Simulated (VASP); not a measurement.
# Al2O3 (R3m) in VASP: notebook, part 2 of 2

VASP 6.6.1. The steps go on from the part before.

### 3 Relaxation of cell and atoms, LDA (8.55 Å³/atom)

File POSCAR:

```
Al2O3
1.0
    1.4754003116      0.8518227670      5.6689539827
   -1.4754003116      0.8518227670      5.6689539827
    0.0000000000     -1.7036455342      5.6689539827
Al O
2 3
Direct
    0.3067396100      0.3067396100      0.3067396100
    0.8070612800      0.8070612800      0.8070612800
    0.1934948100      0.1934948100      0.1934948100
    0.4178758700      0.4178758700      0.4178758700
    0.9718274100      0.9718274100      0.9718274100
```

File INCAR.step1:

```
GGA      = CA             # functional
ISMEAR   = 0              # smearing method
SIGMA    = 0.03           # smearing width, eV
LWAVE    = F              # write WAVECAR
LCHARG   = F              # write CHGCAR
NSW      = 80             # ionic steps
PREC     = Accurate       # precision mode
LASPH    = T              # aspherical terms in the spheres
LREAL    = F              # projectors in reciprocal space
ALGO     = Normal         # electronic algorithm
EDIFF    = 1E-7           # SCF threshold, eV
NELM     = 120            # most SCF steps
GGA_COMPAT= F            
IBRION   = 2              # ionic algorithm
ISIF     = 3              # what is computed and relaxed
EDIFFG   = -0.002         # ionic threshold
NELMIN   = 4            
ENCUT    = 840            # plane-wave cutoff, eV
EFERMI   = MIDGAP       
KPAR     = 8            
POTIM    = 0.5            # step
```

File INCAR.step4:

```
GGA      = CA             # functional
ISMEAR   = 0              # smearing method
SIGMA    = 0.03           # smearing width, eV
LWAVE    = F              # write WAVECAR
LCHARG   = F              # write CHGCAR
PREC     = Accurate       # precision mode
LASPH    = T              # aspherical terms in the spheres
LREAL    = F              # projectors in reciprocal space
ALGO     = Normal         # electronic algorithm
EDIFF    = 1E-7           # SCF threshold, eV
NELM     = 120            # most SCF steps
GGA_COMPAT= F            
ISIF     = 2              # what is computed and relaxed
ENCUT    = 840            # plane-wave cutoff, eV
EFERMI   = MIDGAP       
KPAR     = 8
```

File KPOINTS:

```
Automatic mesh
0
Gamma
  11 11 11
  0 0 0
```

Potentials or basis: VASP PAW LDA potentials, release 64 (Al, O).

Started as:

```
$ cat potpaw_LDA.64/Al/POTCAR potpaw_LDA.64/O/POTCAR > POTCAR
$ cp INCAR.step1 INCAR
$ cp POSCAR.step1 POSCAR
$ mpirun -np 8 vasp_std > vasp.out
$ cp CONTCAR POSCAR
$ mpirun -np 8 vasp_std > vasp.out
$ cp CONTCAR POSCAR
$ mpirun -np 8 vasp_std > vasp.out
$ cp CONTCAR POSCAR
$ cp INCAR.step4 INCAR
$ mpirun -np 8 vasp_std > vasp.out
```

OUTCAR:

```text
GGA = CA
   ISMEAR = 0
   PREC = Accurate
   LASPH = T
   LREAL = F
   EDIFF = 1E-7
   NELM = 120
   ISIF = 2
   ENCUT = 840
   EFERMI = MIDGAP

 ion  position               nearest neighbor table
   1  0.307  0.307  0.307-   5 1.73   5 1.73   5 1.73   4 1.91   3 1.94   2 3.34   2 3.34   2 3.34
                             2 3.35   2 3.35   2 3.35
   2  0.807  0.807  0.807-   3 1.95   3 1.95   3 1.95   4 1.98   4 1.98   4 1.98   1 3.34   1 3.34
                             1 3.34   1 3.35   1 3.35   1 3.35
   3  0.194  0.194  0.194-   1 1.94   2 1.95   2 1.95   2 1.95
   4  0.418  0.418  0.418-   1 1.91   2 1.98   2 1.98   2 1.98
   5  0.972  0.972  0.972-   1 1.73   1 1.73   1 1.73

  LATTYP: Found a trigonal (rhomboedric) cell.
 ALAT       =     5.9751903822
 COS(alpha) =     0.8745002586

  Lattice vectors:

 A1 = (   1.4967806671,   0.8641667210,   5.7197695422)
 A2 = (  -1.4967806671,   0.8641667210,   5.7197695422)
 A3 = (   0.0000000000,  -1.7283334422,   5.7197695422)

Analysis of symmetry for initial positions (statically):
=====================================================================
 Subroutine PRICEL returns:
 Original cell was already a primitive cell.

 Routine SETGRP: Setting up the symmetry group for a
 trigonal (rhombohedral) supercell.

 Subroutine GETGRP returns: Found  6 space group operations
 (whereof  6 operations were pure point group operations)
 out of a pool of 12 trial point group operations.

The static configuration has the point symmetry C_3v.

Analysis of symmetry for dynamics (positions and initial velocities):
=====================================================================
 Subroutine PRICEL returns:
 Original cell was already a primitive cell.

 Routine SETGRP: Setting up the symmetry group for a
 trigonal (rhombohedral) supercell.

 Subroutine GETGRP returns: Found  6 space group operations
 (whereof  6 operations were pure point group operations)
 out of a pool of 12 trial point group operations.

The dynamic configuration has the point symmetry C_3v.

 Subroutine INISYM returns: Found  6 space group operations
 (whereof  6 operations are pure point group operations),
 and found     1 'primitive' translations

----------------------------------------------------------------------------------------

                                     Primitive cell

  volume of cell :      44.3900

  direct lattice vectors                    reciprocal lattice vectors
     1.496780667  0.864166721  5.719769542     0.334050279  0.192864019  0.058277406
    -1.496780667  0.864166721  5.719769542    -0.334050279  0.192864019  0.058277406
     0.000000000 -1.728333442  5.719769542     0.000000000 -0.385728037  0.058277406

  length of vectors
     5.975190382  5.975190382  5.975190382     0.390105595  0.390105595  0.390105595

  position of ions in fractional coordinates (direct lattice)
     0.306641278  0.306641278  0.306641278
     0.807036658  0.807036658  0.807036658
     0.193548748  0.193548748  0.193548748
     0.417928619  0.417928619  0.417928619
     0.971843677  0.971843677  0.971843677

  ion indices of the primitive-cell ions
[... 38 lines left out ...]
  0.272727 -0.000000  0.000000      6.000000
  0.363636  0.000000 -0.000000      6.000000
  0.454545  0.000000  0.000000      6.000000
[... 16 lines left out ...]
 -0.272727  0.181818 -0.000000     12.000000
 -0.181818  0.181818  0.000000      6.000000
 [... further k-points ...]
   k-points           NKPTS =    146   k-points in BZ     NKDIM =    146   number of bands    NBANDS=     16
   number of dos      NEDOS =    301   number of ions     NIONS =      5
   total plane-waves  NPLWV = 175616
   dimension x,y,z NGX =    56 NGY =   56 NGZ =   56
   dimension x,y,z NGXF=   112 NGYF=  112 NGZF=  112
   ions per type =               2   3
   NGX,Y,Z   is equivalent  to a cutoff of  15.58, 15.58, 15.58 a.u.
   NGXF,Y,Z  is equivalent  to a cutoff of  31.16, 31.16, 31.16 a.u.
 SYSTEM =  unknown system
   PREC   = accura    normal or accurate (medium, high low for compatibility)
   ISTART =      0    job   : 0-new  1-cont  2-samecut
   ICHARG =      2    charge: 1-file 2-atom 10-const
   ISPIN  =      1    spin polarized calculation?
   LNONCOLLINEAR =      F non collinear calculations
   LSORBIT =      F    spin-orbit coupling
   LASPH  =      T    aspherical Exc in radial PAW
   ENCUT  =  840.0 eV  61.74 Ry    7.86 a.u.  14.12 14.12 14.12*2*pi/ulx,y,z
   NELM   =    120;   NELMIN=  2; NELMDL=  0     # of ELM steps
   EDIFF  = 0.1E-06   stopping-criterion for ELM
   LREAL  =      F    real-space projection
   EDIFFG = 0.1E-05   stopping-criterion for IOM
   NSW    =      0    number of steps for IOM
   IBRION =     -1    ionic relax: 0-MD 1-quasi-New 2-CG
   NFREE  =      0    steps in history (QN), initial steepest desc. (CG)
   ISIF   =      2    stress and relaxation
   ISYM   =      2    0-nonsym 1-usesym 2-fastsym
   POTIM  = 0.5000    time-step for ionic-motion
   TEBEG  =    0.0;   TEEND  =   0.0 temperature during run

   SCALEE = 1.0000    scale energy and forces
   PSTRESS=    0.0 pullay stress
   NELECT =      24.0000    total number of electrons
   NUPDOWN=      -1.0000    fix difference up-down
   EMIN   =  10.00;   EMAX   =-10.00  energy-range for DOS
   EFERMI =   0.00;   METHOD = MIDGAP
   ISMEAR =     0;   SIGMA  =   0.03  broadening in eV -4-tet -1-fermi 0-gaus
   EFERMI_NEDOS =   21; number of points for ismear=-14 and -15
   IALGO  =     38    algorithm
   IMIX   =      4    mixing-type and parameters
     AMIX     =   0.40;   BMIX     =  1.00
     AMIX_MAG =   1.60;   BMIX_MAG =  1.00
  volume/ion in A,a.u.               =       8.88        59.91
  Fermi-wavevector in a.u.,A,eV,Ry     =   1.333675  2.520281 24.200541  1.778690
  Thomas-Fermi vector in A             =   2.462515
   LORBIT       =      0    0 simple, 1 ext, 2 COOP (PROOUT), +10 PAW based schemes
   GGA     = CA    functional components
   LHFCALC =     F    Hartree Fock is set to
   AEXX    =    0.0000 exact exchange contribution
   IVDW    =     0    specifies the selected vdW correction
   LEPSILON=     F    determine dielectric tensor
   LRPA    =     F    only Hartree local field effects (RPA)

   CSHIFT  =0.1000    complex shift for real part using Kramers Kronig

   OMEGAMAX=  -1.0    maximum frequency
 non-spin polarized calculation
 Gauss-broadening in eV      SIGMA  =   0.03
  energy-cutoff  :      840.00
  volume of cell :       44.39
 maximum number of plane-waves:      2483
   NGX = 29   NGY = 29   NGZ = 29

 number of electron      23.9999999 magnetization

 Free energy of the ion-electron system (eV)
  ---------------------------------------------------
  ext. energy  EPLUGINS =         0.00000000
  ---------------------------------------------------
  free energy    TOTEN  =       -40.99662823 eV

  energy without entropy =      -40.99662823  energy(sigma->0) =      -40.99662823

 E-fermi :   8.3502     XC(G=0): -11.9039

 val. band max:        6.1877692223   @ k =   0.0000   0.0000   0.0000
 cond. band min:      10.5126245717   @ k =   0.0000   0.0000   0.0000
 fundamental gap:      4.3248553494
 Fermi energy:         8.3501968970

 k-point     1 :       0.0000    0.0000    0.0000
  band No.  band energies     occupation
      1     -13.5117      2.00000
      2     -11.6752      2.00000
      3     -10.5214      2.00000
      4       1.0601      2.00000
      5       1.6472      2.00000
      6       2.2717      2.00000
[... 433 lines left out ...]
      3     -10.2865      2.00000
      4      -0.4775      2.00000
      5       0.7052      2.00000
      6       0.9359      2.00000
[... 8 lines left out ...]
     15      15.7415      0.00000
     16      17.1322      0.00000

 [... further k-points ...]

------------------------ aborting loop because EDIFF is reached ----------------------------------------

  FORCE on cell =-STRESS in cart. coord.  units (eV):
  Direction    XX          YY          ZZ          XY          YZ          ZX
  --------------------------------------------------------------------------------------
  -------------------------------------------------------------------------------------
  Total        0.0000189      0.0000189      0.0020432     -0.0000000     -0.0000000      0.0000000
  in kB        0.0006817      0.0006817      0.0737457     -0.0000000     -0.0000000      0.0000000
  external PRESSURE =       0.0250363 kB  Pullay stress =       0.0000000 kB

 VOLUME and BASIS-vectors are now :
 -----------------------------------------------------------------------------
  energy-cutoff  :      840.00
  volume of cell :       44.39
      direct lattice vectors                 reciprocal lattice vectors
     1.496780667  0.864166721  5.719769542     0.334050279  0.192864019  0.058277406
    -1.496780667  0.864166721  5.719769542    -0.334050279  0.192864019  0.058277406
     0.000000000 -1.728333442  5.719769542     0.000000000 -0.385728037  0.058277406

 POSITION                                       TOTAL-FORCE (eV/Angst)
 -----------------------------------------------------------------------------------
      0.00000     -0.00000      5.26175         0.000000      0.000000     -0.000559
      0.00000     -0.00000     13.84819         0.000000      0.000000     -0.000564
      0.00000     -0.00000      3.32116         0.000000      0.000000     -0.000157
      0.00000     -0.00000      7.17137         0.000000     -0.000000      0.000361
      0.00000     -0.00000     16.67617         0.000000     -0.000000      0.000919
 -----------------------------------------------------------------------------------
    total drift:                               -0.000000      0.000000     -0.000019

  FREE ENERGIE OF THE ION-ELECTRON SYSTEM (eV)
  ---------------------------------------------------
  free  energy   TOTEN  =       -40.9966282346 eV

  energy  without entropy=      -40.9966282346  energy(sigma->0) =      -40.99662823
```

Run time: 11 min. Hardware: 8 MPI ranks of Intel Xeon Platinum 8488C (Sapphire Rapids), shared host; peak memory 0.47 GiB.

What came out:

```
Free energy                           : -40.9966 eV
Relaxed volume                        : 8.88 Å³/atom
Relaxed cell                          : a = 5.975 Å, b = 5.975 Å, c = 5.975 Å, α = 29.01°, β = 29.01°, γ = 29.01°
Space group after relaxing (to 0.1 Å) : R3m (No. 160)
Energy gained by relaxing             : 10.5 meV/atom
Ionic steps                           : 15
Pressure after relaxing               : 0.0 GPa
Band gap on the k mesh                : 4.32 eV
```

Step by step:
```tsv
step	energy change (eV)	largest force (eV/Å)	pressure (GPa)	volume (Å³)
1	0.0000	0.1454	9.94	42.75
2	0.0005	0.2723	-8.72	46.11
3	-0.0508	0.0815	-0.03	44.38
4	-0.0508	0.0774	0.16	44.35
5	-0.0510	0.0270	0.09	44.37
6	-0.0510	0.0099	0.10	44.37
7	-0.0510	0.0048	-0.08	44.40
8	-0.0510	0.0036	-0.03	44.39
9	-0.0510	0.0025	0.00	44.38
10	-0.0510	0.0022	0.01	44.38
11	-0.0510	0.0012	0.00	44.38
12	-0.0524	0.0013	0.05	44.38
13	-0.0524	0.0013	-0.05	44.40
14	-0.0524	0.0009	0.00	44.39
15	-0.0524	0.0009	0.00	44.39
```

Final structure:
```cif
data_structure
_symmetry_space_group_name_H-M 'P 1'
_symmetry_Int_Tables_number 1
_cell_length_a 5.9752
_cell_length_b 5.9752
_cell_length_c 5.9752
_cell_angle_alpha 29.014
_cell_angle_beta 29.014
_cell_angle_gamma 29.014
_cell_volume 44.39
loop_
_atom_site_label
_atom_site_type_symbol
_atom_site_fract_x
_atom_site_fract_y
_atom_site_fract_z
_atom_site_occupancy
Al1 Al 0.30664 0.30664 0.30664 1
Al2 Al 0.80704 0.80704 0.80704 1
O1 O 0.19355 0.19355 0.19355 1
O2 O 0.41793 0.41793 0.41793 1
O3 O 0.97184 0.97184 0.97184 1
```

Caveat: an odd mesh through Γ misses points on the zone boundary, where band edges can lie.

### 4 Single point, PBE

This run uses another cell than the first one, of 8.64 Å³/atom.

File INCAR:

```
SYSTEM = Al2O3
  PREC = Accurate
  ENCUT = 600
  EDIFF = 1E-6
  ISMEAR = -1
  SIGMA = 0.05
  LREAL = .FALSE.
  LASPH = .TRUE.
  NELM = 120
  ALGO = Normal
  ISIF = 2
  LWAVE = .FALSE.
  LCHARG = .TRUE.
  GGA = PE
  LELF = .TRUE.
  LVHAR = .TRUE.
  NBANDS = 20
  GGA_COMPAT = .FALSE.
```

File KPOINTS:

```
regular mesh
0
G
  9 9 9
  0 0 0
```

File POSCAR:

```
Al2O3
1.0
    1.5008432480      0.8665122532      5.5360452288
   -1.5008432480      0.8665122532      5.5360452288
    0.0000000000     -1.7330245065      5.5360452288
Al O
2 3
Direct
    0.3065289488      0.3065289488      0.3065289488
    0.8074497220      0.8074497220      0.8074497220
    0.1932931350      0.1932931350      0.1932931350
    0.4182264351      0.4182264351      0.4182264351
    0.9715007391      0.9715007391      0.9715007391
```

Potentials or basis: VASP PAW PBE potentials, release 64 (Al, O).

Started as:

```
$ cat potpaw_PBE.64/Al/POTCAR potpaw_PBE.64/O/POTCAR > POTCAR
$ mpirun -np 1 vasp_std > vasp.out
```

Wall time 2 min (1 thread of Intel Xeon 6975P-C (Granite Rapids), shared host); peak memory 0.33 GiB.

The run converged. Its results:

```
Free energy            : -36.7416 eV
Pressure               : 17.3 GPa
Largest force          : 0.011 eV/Å
Band gap on the k mesh : 4.49 eV
```

Forces on the atoms (eV/Å):
```
Al   0.000  0.000 -0.009
Al   0.000  0.000 -0.002
O    0.000  0.000 -0.003
O    0.000  0.000  0.011
O    0.000  0.000  0.003
```

Stress tensor (GPa, compression positive):
```
13.16  0.00  0.00
 0.00 13.16  0.00
 0.00  0.00 25.43
```

Levels at points of the mesh, in eV from the valence-band top:
```
           k point  band 9  band 10  band 11  band 12  band 13  band 14  band 15  band 16
(0.00, 0.00, 0.00)   -2.31    -1.27    -1.27     0.00     4.49     7.79     8.14    12.52
```

Caveat: the cell stands under pressure; an odd mesh through Γ misses points on the zone boundary, where band edges can lie.

### 5 Single point, PBE

This run uses another cell than the first one, of 8.82 Å³/atom.

File INCAR:

```
SYSTEM = Al2O3
ALGO = Normal
EDIFF = 1E-6
ENCUT = 600
GGA = PE
GGA_COMPAT = .False.
ISIF = 2
ISMEAR = -1
LASPH = .True.
LCHARG = .False.
LREAL = .False.
LWAVE = .False.
NBANDS = 20
NELM = 120
PREC = Accurate
SIGMA = 0.05
```

File KPOINTS:

```
k-points
0
Gamma
  9 9 9
  0 0 0
```

File POSCAR:

```
Al2O3
1.0
    1.5008432480      0.8665122532      5.6513795044
   -1.5008432480      0.8665122532      5.6513795044
    0.0000000000     -1.7330245065      5.6513795044
Al O
2 3
Direct
    0.3065684104      0.3065684104      0.3065684104
    0.8071863613      0.8071863613      0.8071863613
    0.1935497197      0.1935497197      0.1935497197
    0.4179710514      0.4179710514      0.4179710514
    0.9717234372      0.9717234372      0.9717234372
```

Started as:

```
$ cat potpaw_PBE.64/Al/POTCAR potpaw_PBE.64/O/POTCAR > POTCAR
$ mpirun -np 1 vasp_std > vasp.out
```

Run time: 2 min. Hardware: 1 thread of Intel Xeon 6975P-C (Granite Rapids), shared host; peak memory 0.32 GiB.

The run converged. Its results:

* Free energy: -36.8591 eV
* Pressure: 11.9 GPa
* Largest force: 0.004 eV/Å
* Band gap on the k mesh: 4.40 eV

Forces on the atoms (eV/Å):
```
Al   0.000  0.000 -0.001
Al   0.000  0.000  0.000
O    0.000  0.000 -0.003
O    0.000  0.000  0.004
O    0.000  0.000  0.000
```

Stress tensor (GPa, compression positive):
```
10.16  0.00  0.00
 0.00 10.16  0.00
 0.00  0.00 15.51
```

Levels at points of the mesh, in eV from the valence-band top:
```
           k point  band 10  band 11  band 12  band 13  band 14  band 15
(0.00, 0.00, 0.00)    -1.15    -1.15     0.00     4.40     7.75     8.00
```

Caveat: the cell stands under pressure; an odd mesh through Γ misses points on the zone boundary, where band edges can lie.

### 6 Summary

| task | level | potentials or basis | cell | k mesh | cutoff (eV) | smearing | tolerance level | purpose | passes | dipole correction | gap on the mesh (eV) | pressure (GPa) | relaxed volume (Å³/atom) |
| --- | --- | --- | --- | --- | --- | --- | --- | --- | --- | --- | --- | --- | --- |
| relaxation of cell and atoms | LDA | VASP PAW LDA potentials, release 64 (Al, O) | relaxed from a = 5.919 Å, angles 28.9°, 5 atoms | 7 × 7 × 7 | 600 | gaussian 0.03 eV | standard | cell | 2 | - | 4.34 | 0.0 | 8.86 |
| relaxation of cell and atoms | LDA | VASP PAW LDA potentials, release 64 (Al, O) | relaxed from a = 5.919 Å, angles 28.9°, 5 atoms | 11 × 11 × 11 | 840 | gaussian 0.03 eV | standard | cell | 3 | - | 4.32 | 0.0 | 8.88 |
| single point | PBE | VASP PAW PBE potentials, release 64 (Al, O) | a = 5.801 Å, angles 30.0°, 5 atoms | 9 × 9 × 9 | 600 | fermi-dirac 0.05 eV | - | - | - | no | 4.49 | 17.3 | - |
| single point | PBE | VASP PAW PBE potentials, release 64 (Al, O) | a = 5.911 Å, angles 29.4°, 5 atoms | 9 × 9 × 9 | 600 | fermi-dirac 0.05 eV | - | - | - | no | 4.40 | 11.9 | - |

Alike in all rows: no spin polarisation.

Caveats: an odd mesh through Γ misses points on the zone boundary, where band edges can lie; the cell stands under pressure (at least some runs).

Total energies depend on the potentials used, so only differences within one code and one set of settings carry meaning.
